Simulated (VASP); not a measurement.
Crystal: BaO.

```xyz
2
Lattice="0.0000 2.7128 2.7128 2.7128 0.0000 2.7128 2.7128 2.7128 0.0000" Properties=species:S:1:pos:R:3 pbc="T T T"
Ba    0.0000    0.0000    0.0000
O     2.7128    2.7128    2.7128
```

Base run:

```yaml
Program: VASP 6.6.1
Functional: r2SCAN
Potentials_or_basis: VASP PAW PBE potentials, release 64 (Ba_sv, O)
Cutoff: 660 eV
k_mesh: 8 × 8 × 8
Occupations: fermi-dirac, width 0.05 eV
Spin: no spin polarisation
```

Its results: band gap on the k mesh 2.07 eV; pressure 7.8 GPa.

Q: The run is repeated on the same cell with these changes: functional from r2SCAN to PBE; cutoff from 660 eV to 600 eV. What comes out?

A: Band gap on the k mesh 1.74 eV; pressure 8.8 GPa.

Caveats: the cell stands under pressure; spin-orbit coupling is left out, which moves the levels of the heavy elements; the PAW data sets were made with another functional, which shifts forces and pressure a little (at least some runs).

A k mesh can miss the band edges.

Wall time of the runs with 2 atoms in the input: PBE single point, 16 s on one MPI rank of Intel Xeon Platinum 8259CL (Skylake/Cascade Lake); r2SCAN single point, 33 s on one MPI rank of Intel Xeon 6975P-C (Granite Rapids). Each time covers all that its run computed. The hosts were shared with other jobs.
